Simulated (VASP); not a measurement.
# KI: G0W0 quasiparticle levels with PBE

Crystal: KI.

```
K I
1.0
     4.29095    0.00000    0.00000
     0.00000    4.29095    0.00000
     0.00000    0.00000    4.29095
K I
1 1
Direct
  0.00000 0.00000 0.00000
  0.50000 0.50000 0.50000
```

```yaml
Program: VASP 6.6.1
Task: G0W0 quasiparticle levels
Functional: PBE
Potentials_or_basis: VASP PAW PBE potentials, release 64 (K_sv_GW, I_GW)
Cutoff: 500 eV
k_mesh: 4 × 4 × 4
Occupations: gaussian, width 0.01 eV
Spin: no spin polarisation
Dipole_correction: no
GW_scheme: G0W0
GW_iterations: 1
Cutoff_of_the_response_function: 120
Frequency_points: 96
Empty_bands: 235
Further_INCAR_settings: ALGO = EVGW0; EDIFF = 1e-08; NBANDS = 243
```

```json
{"Quasiparticle gap": "5.25 eV", "Least direct quasiparticle gap": "5.65 eV", "Band gap of the starting levels on the mesh": "3.32 eV", "Least direct gap of the starting levels on the mesh": "3.68 eV"}
```

Wall time 18 min on 1 thread of Intel Xeon 8259CL, with other jobs on the host, peak memory 1.1 GiB.

Caveat: the k points lie up to 0.37 Å⁻¹ apart; bands, screening cutoff and mesh are small and nothing is extrapolated, so the quasiparticle values aren't converged; the structure was generated, so it needn't be the stable form of KI; spin-orbit coupling is left out, which moves the levels of the heavy elements.
